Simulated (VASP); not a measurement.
# Be (Fd-3m) in VASP: relaxation of cell and atoms with LDA

Aim: the relaxation of cell and atoms of Be with LDA.

Program: VASP 6.6.1. These are calculated values, not measurements. Logs are shortened: lines on timing, memory, paths and dates and some standing lists are left out, and cuts for length are marked.

## Step 1: The cell of the first run

Symmetry: Fd-3m, No. 227, cubic system. The conventional cell has a = 4.227 Å, b = 4.227 Å, c = 4.227 Å, α = 90.00°, β = 90.00°, γ = 90.00°. Within 2.4 Å of Be (site symmetry -43m) lie 4 Be at 1.83 Å.

This isn't the form of Be at room conditions, which is hcp.

## Step 2: Relaxation of cell and atoms, LDA

INCAR

```
ALGO = Normal
EDIFF = 1E-7
EDIFFG = -0.005
ENCUT = 600
GGA_COMPAT = F
IBRION = 2
ISIF = 3
ISMEAR = -1
LASPH = T
LCHARG = F
LREAL = F
LWAVE = F
NELM = 120
NELMIN = 4
NSW = 60
PREC = Accurate
SIGMA = 0.08
```

KPOINTS

```
k-points
0
Gamma
  15 15 15
```

POSCAR

```
Be
1.0
    0.0000000000      2.1133503223      2.1133503223
    2.1133503223      0.0000000000      2.1133503223
    2.1133503223      2.1133503223      0.0000000000
Be
2
Direct
   -0.1250000000     -0.1250000000     -0.1250000000
    0.1250000000      0.1250000000      0.1250000000
```

Potentials or basis: VASP PAW LDA potentials, release 64 (Be).

The run is started by

```
$ cat potpaw_LDA.64/Be/POTCAR > POTCAR
$ mpirun -np 1 vasp_std > vasp.out
```

OUTCAR:

```text
EDIFF = 1E-7
   EDIFFG = -0.005
   ENCUT = 600
   IBRION = 2
   ISIF = 3
   ISMEAR = -1
   LASPH = T
   LREAL = F
   NELM = 120
   NELMIN = 4
   NSW = 60
   PREC = Accurate

 ion  position               nearest neighbor table
   1  0.875  0.875  0.875-   2 1.83   2 1.83   2 1.83   2 1.83
   2  0.125  0.125  0.125-   1 1.83   1 1.83   1 1.83   1 1.83

  LATTYP: Found a face centered cubic cell.
 ALAT       =     4.2267006446

  Lattice vectors:

 A1 = (   0.0000000000,   2.1133503223,   2.1133503223)
 A2 = (   2.1133503223,   0.0000000000,   2.1133503223)
 A3 = (   2.1133503223,   2.1133503223,   0.0000000000)

Analysis of symmetry for initial positions (statically):
=====================================================================
 Subroutine PRICEL returns:
 Original cell was already a primitive cell.

 Routine SETGRP: Setting up the symmetry group for a
 face centered cubic supercell.

 Subroutine GETGRP returns: Found 48 space group operations
 (whereof 12 operations were pure point group operations)
 out of a pool of 48 trial point group operations.

The static configuration has the point symmetry D_3d.
 The point group associated with its full space group is O_h .

Analysis of symmetry for dynamics (positions and initial velocities):
=====================================================================
 Subroutine PRICEL returns:
 Original cell was already a primitive cell.

 Routine SETGRP: Setting up the symmetry group for a
 face centered cubic supercell.

 Subroutine GETGRP returns: Found 48 space group operations
 (whereof 12 operations were pure point group operations)
 out of a pool of 48 trial point group operations.

The dynamic configuration has the point symmetry D_3d.
 The point group associated with its full space group is O_h .

 Subroutine INISYM returns: Found 48 space group operations
 (whereof 12 operations are pure point group operations),
 and found     1 'primitive' translations

----------------------------------------------------------------------------------------

                                     Primitive cell

  volume of cell :      18.8775

  direct lattice vectors                    reciprocal lattice vectors
     0.000000000  2.113350322  2.113350322    -0.236591158  0.236591158  0.236591158
     2.113350322  0.000000000  2.113350322     0.236591158 -0.236591158  0.236591158
     2.113350322  2.113350322  0.000000000     0.236591158  0.236591158 -0.236591158

  length of vectors
     2.988728688  2.988728688  2.988728688     0.409787906  0.409787906  0.409787906

  position of ions in fractional coordinates (direct lattice)
     0.875000000  0.875000000  0.875000000
     0.125000000  0.125000000  0.125000000

  ion indices of the primitive-cell ions
   primitive index   ion index
                 1           1
                 2           2

----------------------------------------------------------------------------------------

 KPOINTS: k-points

Automatic generation of k-mesh.
 Grid dimensions read from file:
 generate k-points for:   15   15   15

 Generating k-lattice:

  Cartesian coordinates                     Fractional coordinates (reciprocal lattice)
    -0.015772744  0.015772744  0.015772744     0.066666667  0.000000000  0.000000000
     0.015772744 -0.015772744  0.015772744     0.000000000  0.066666667  0.000000000
     0.015772744  0.015772744 -0.015772744     0.000000000  0.000000000  0.066666667

  Length of vectors
     0.027319194  0.027319194  0.027319194

  Shift w.r.t. Gamma in fractional coordinates (k-lattice)
     0.000000000  0.000000000  0.000000000

 Subroutine IBZKPT returns following result:
 ===========================================

 Found    120 irreducible k-points:

 Following reciprocal coordinates:
            Coordinates               Weight
  0.000000  0.000000  0.000000      1.000000
  0.066667  0.000000  0.000000      8.000000
  0.133333  0.000000  0.000000      8.000000
  0.200000  0.000000  0.000000      8.000000
  0.266667  0.000000  0.000000      8.000000
  0.333333  0.000000  0.000000      8.000000
[... 16 lines left out ...]
  0.133333  0.133333  0.000000      6.000000
  0.200000  0.133333  0.000000     24.000000
 [... further k-points ...]
   k-points           NKPTS =    120   k-points in BZ     NKDIM =    120   number of bands    NBANDS=      6
   number of dos      NEDOS =    301   number of ions     NIONS =      2
   total plane-waves  NPLWV =  13824
   dimension x,y,z NGX =    24 NGY =   24 NGZ =   24
   dimension x,y,z NGXF=    48 NGYF=   48 NGZF=   48
   ions per type =               2
   NGX,Y,Z   is equivalent  to a cutoff of  13.35, 13.35, 13.35 a.u.
   NGXF,Y,Z  is equivalent  to a cutoff of  26.70, 26.70, 26.70 a.u.
 SYSTEM =  unknown system
   PREC   = accura    normal or accurate (medium, high low for compatibility)
   ISTART =      0    job   : 0-new  1-cont  2-samecut
   ICHARG =      2    charge: 1-file 2-atom 10-const
   ISPIN  =      1    spin polarized calculation?
   LNONCOLLINEAR =      F non collinear calculations
   LSORBIT =      F    spin-orbit coupling
   LASPH  =      T    aspherical Exc in radial PAW
   ENCUT  =  600.0 eV  44.10 Ry    6.64 a.u.   5.97  5.97  5.97*2*pi/ulx,y,z
   NELM   =    120;   NELMIN=  4; NELMDL= -5     # of ELM steps
   EDIFF  = 0.1E-06   stopping-criterion for ELM
   LREAL  =      F    real-space projection
   EDIFFG = -.5E-02   stopping-criterion for IOM
   NSW    =     60    number of steps for IOM
   IBRION =      2    ionic relax: 0-MD 1-quasi-New 2-CG
   NFREE  =      1    steps in history (QN), initial steepest desc. (CG)
   ISIF   =      3    stress and relaxation
   ISYM   =      2    0-nonsym 1-usesym 2-fastsym
   POTIM  = 0.5000    time-step for ionic-motion
   TEBEG  =    0.0;   TEEND  =   0.0 temperature during run
   PSTRESS=    0.0 pullay stress
   NELECT =       4.0000    total number of electrons
   NUPDOWN=      -1.0000    fix difference up-down
   EMIN   =  10.00;   EMAX   =-10.00  energy-range for DOS
   EFERMI =   0.00;   METHOD = LEGACY
   ISMEAR =    -1;   SIGMA  =   0.08  broadening in eV -4-tet -1-fermi 0-gaus
   EFERMI_NEDOS =   21; number of points for ismear=-14 and -15
   IALGO  =     38    algorithm
   IMIX   =      4    mixing-type and parameters
     AMIX     =   0.40;   BMIX     =  1.00
     AMIX_MAG =   1.60;   BMIX_MAG =  1.00
  volume/ion in A,a.u.               =       9.44        63.70
  Fermi-wavevector in a.u.,A,eV,Ry     =   0.975993  1.844359 12.960395  0.952562
  Thomas-Fermi vector in A             =   2.106576
   LORBIT       =      0    0 simple, 1 ext, 2 COOP (PROOUT), +10 PAW based schemes
   GGA     = CA    functional components
   LHFCALC =     F    Hartree Fock is set to
   AEXX    =    0.0000 exact exchange contribution
   IVDW    =     0    specifies the selected vdW correction
   LEPSILON=     F    determine dielectric tensor
   LRPA    =     F    only Hartree local field effects (RPA)
 conjugate gradient relaxation of ions
 non-spin polarized calculation
  energy-cutoff  :      600.00
  volume of cell :       18.88
 maximum number of plane-waves:       641
   NGX = 11   NGY = 11   NGZ = 11

--------------------------------------- Ionic step        1  -------------------------------------------

 number of electron       4.0000000 magnetization

 Free energy of the ion-electron system (eV)
  ---------------------------------------------------
  ext. energy  EPLUGINS =         0.00000000
  ---------------------------------------------------
  free energy    TOTEN  =        -4.15173987 eV

  energy without entropy =       -4.13509151  energy(sigma->0) =       -4.14341569

------------------------ aborting loop because EDIFF is reached ----------------------------------------

  FORCE on cell =-STRESS in cart. coord.  units (eV):
  Direction    XX          YY          ZZ          XY          YZ          ZX
  --------------------------------------------------------------------------------------
  -------------------------------------------------------------------------------------
  Total        4.3556719      4.3556719      4.3556719      0.0000000     -0.0000000      0.0000000
  in kB      369.6760076    369.6760076    369.6760076      0.0000000     -0.0000000      0.0000000
  external PRESSURE =     369.6760076 kB  Pullay stress =       0.0000000 kB
[... 21 lines left out ...]
  energy  without entropy=       -4.1350915116  energy(sigma->0) =       -4.14341569

--------------------------------------- Ionic step        2  -------------------------------------------

 number of electron       4.0000000 magnetization

 E-fermi :   2.3814     XC(G=0):  -9.0079

 val. band max:        2.3668427866   @ k =   0.4667   0.3333   0.0667
 cond. band min:       2.3842894995   @ k =  -0.3333   0.3333   0.1333
 fundamental gap:      0.0174467129
 Fermi energy:         2.3814120898

 k-point     1 :       0.0000    0.0000    0.0000
  band No.  band energies     occupation
      1      -5.4050      2.00000
      2       7.5511      0.00000
      3       7.5511      0.00000
      4       7.5511      0.00000
      5      10.2604      0.00000
      6      10.2604      0.00000

 k-point     2 :       0.0667    0.0000    0.0000
  band No.  band energies     occupation
      1      -5.3334      2.00000
      2       6.9241      0.00000
      3       7.3738      0.00000
      4       7.3738      0.00000
      5      10.4901      0.00000
      6      10.4901      0.00000
[... 190 lines left out ...]
 k-point    24 :       0.2000    0.1333    0.0000
  band No.  band energies     occupation
      1      -4.7609      2.00000
      2       5.1452      0.00000
      3       5.5925      0.00000
      4       6.5795      0.00000
      5      10.1189      0.00000
      6      12.8551      0.00000

 [... further k-points ...]
[... 5 lines left out ...]
  --------------------------------------------------------------------------------------
  -------------------------------------------------------------------------------------
  Total        0.8905788      0.8905788      0.8905788     -0.0000000     -0.0000000     -0.0000000
  in kB       56.0112770     56.0112770     56.0112770     -0.0000000     -0.0000000     -0.0000000
  external PRESSURE =      56.0112770 kB  Pullay stress =       0.0000000 kB
[... 165 lines left out ...]
  energy  without entropy=       -4.9305032068  energy(sigma->0) =       -4.94042116

--------------------------------------- Ionic step        7  -------------------------------------------

 number of electron       4.0000000 magnetization

 Free energy of the ion-electron system (eV)
  ---------------------------------------------------
  ext. energy  EPLUGINS =         0.00000000
  ---------------------------------------------------
  free energy    TOTEN  =        -4.95035324 eV

  energy without entropy =       -4.93053910  energy(sigma->0) =       -4.94044617

 E-fermi :   1.8396     XC(G=0):  -8.7128

 val. band max:        1.8085170089   @ k =  -0.3333   0.3333   0.1333
 cond. band min:       1.8947528284   @ k =  -0.2667   0.0667   0.0000
 fundamental gap:      0.0862358195
 Fermi energy:         1.8395970832

 k-point     1 :       0.0000    0.0000    0.0000
  band No.  band energies     occupation
      1      -5.5395      2.00000
      2       6.6541      0.00000
      3       6.6541      0.00000
      4       6.6541      0.00000
      5       9.2613      0.00000
      6       9.2613      0.00000

 k-point     2 :       0.0667    0.0000    0.0000
  band No.  band energies     occupation
      1      -5.4717      2.00000
      2       6.0810      0.00000
      3       6.4942      0.00000
      4       6.4942      0.00000
      5       9.4689      0.00000
      6       9.4689      0.00000
[... 190 lines left out ...]
 k-point    24 :       0.2000    0.1333    0.0000
  band No.  band energies     occupation
      1      -4.9294      2.00000
      2       4.4342      0.00000
      3       4.8683      0.00000
      4       5.7147      0.00000
      5       9.0860      0.00000
      6      11.6324      0.00000

 [... further k-points ...]
[... 5 lines left out ...]
  --------------------------------------------------------------------------------------
  -------------------------------------------------------------------------------------
  Total        0.0000343      0.0000343      0.0000343      0.0000000     -0.0000000     -0.0000000
  in kB        0.0019537      0.0019537      0.0019537      0.0000000     -0.0000000     -0.0000000
  external PRESSURE =       0.0019537 kB  Pullay stress =       0.0000000 kB
[... 17 lines left out ...]
  FREE ENERGIE OF THE ION-ELECTRON SYSTEM (eV)
  ---------------------------------------------------
  free  energy   TOTEN  =        -4.9503532429 eV

  energy  without entropy=       -4.9305391007  energy(sigma->0) =       -4.94044617

 reached required accuracy - stopping structural energy minimisation
```

It took 28 s on 1 thread of Intel Xeon (Emerald Rapids), shared host; peak memory 0.13 GiB.

Results:

| Item | Value |
| --- | --- |
| Free energy | -4.9504 eV |
| Relaxed volume | 14.07 Å³/atom |
| Relaxed cell | a = 3.414 Å, b = 3.414 Å, c = 3.414 Å, α = 60.00°, β = 60.00°, γ = 60.00° |
| Space group after relaxing (to 0.1 Å) | Fd-3m (No. 227) |
| Energy gained by relaxing | 399.3 meV/atom |
| Ionic steps | 7 |
| Pressure after relaxing | 0.0 GPa |
| Band gap on the k mesh | zero (bands 2 and 3 overlap by 6.35 eV) |

Step by step:
```
step  energy change (eV)  largest force (eV/Å)  pressure (GPa)  volume (Å³)
   1              0.0000                0.0000           36.97        18.88
   2             -0.7553                0.0000            5.60        25.47
   3             -0.7955                0.0000            1.35        27.39
   4             -0.7986                0.0000            0.11        28.08
   5             -0.7985                0.0000           -0.25        28.29
   6             -0.7986                0.0000           -0.09        28.19
   7             -0.7986                0.0000            0.00        28.14
```

Final structure:
```cif
data_structure
_symmetry_space_group_name_H-M 'P 1'
_symmetry_Int_Tables_number 1
_cell_length_a 3.4142
_cell_length_b 3.4142
_cell_length_c 3.4142
_cell_angle_alpha 60.000
_cell_angle_beta 60.000
_cell_angle_gamma 60.000
_cell_volume 28.14
loop_
_atom_site_label
_atom_site_type_symbol
_atom_site_fract_x
_atom_site_fract_y
_atom_site_fract_z
_atom_site_occupancy
Be1 Be 0.87500 0.87500 0.87500 1
Be2 Be 0.12500 0.12500 0.12500 1
```

Levels at points of the mesh, in eV from the Fermi level:
```tsv
k point	band 1	band 2	band 3	band 4	band 5	band 6
(0.00, 0.00, 0.00)	-7.38	4.81	4.81	4.81	7.42	7.42
```

Caveat: the volume moved by over 15 % at a fixed basis, so the end points are rough.

The gap in the log of VASP goes by the Fermi energy; the results here count the filled bands.